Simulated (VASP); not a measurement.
Runs of VASP 6.6.1 on Pb. The structure is that of space group Fm-3m (No. 225), or close to it. The cells are those of the table. 

| cell | gap on the mesh (eV) | pressure (GPa) |
| --- | --- | --- |
| a = 3.381 Å, angles 60.0°, 1 atom | none | 3.9 |
| a = 3.345 Å, angles 60.0°, 1 atom | none | 6.5 |
| a = 3.486 Å, angles 60.0°, 1 atom | none | (a) |
| a = 3.452 Å, angles 60.0°, 1 atom | none | 0.1 |

Alike in all rows: task single point; level LDA; potentials or basis VASP PAW LDA potentials, release 64 (Pb_d); no spin polarisation; k mesh 14 × 14 × 14; cutoff (eV) 500; smearing gaussian 0.1 eV.

Q: Estimate the missing entries.

A: (a) -1.4.

Caveats: spin-orbit coupling is left out, which moves the levels of the heavy elements; the cell stands under pressure (at least some runs).

A k mesh can miss the band edges, and the runs leave out spin-orbit coupling on Pb.

A gap of «none» marks levels without a gap at the run's occupations.

Timing: 4 timed runs behind this (LDA single point) took 20 to 37 s of wall time each, on one MPI rank of Intel Xeon (Emerald Rapids) or Intel Xeon 8481C. Launch command: `mpirun -np 1 vasp_std > vasp.out`. The hosts were shared with other jobs.
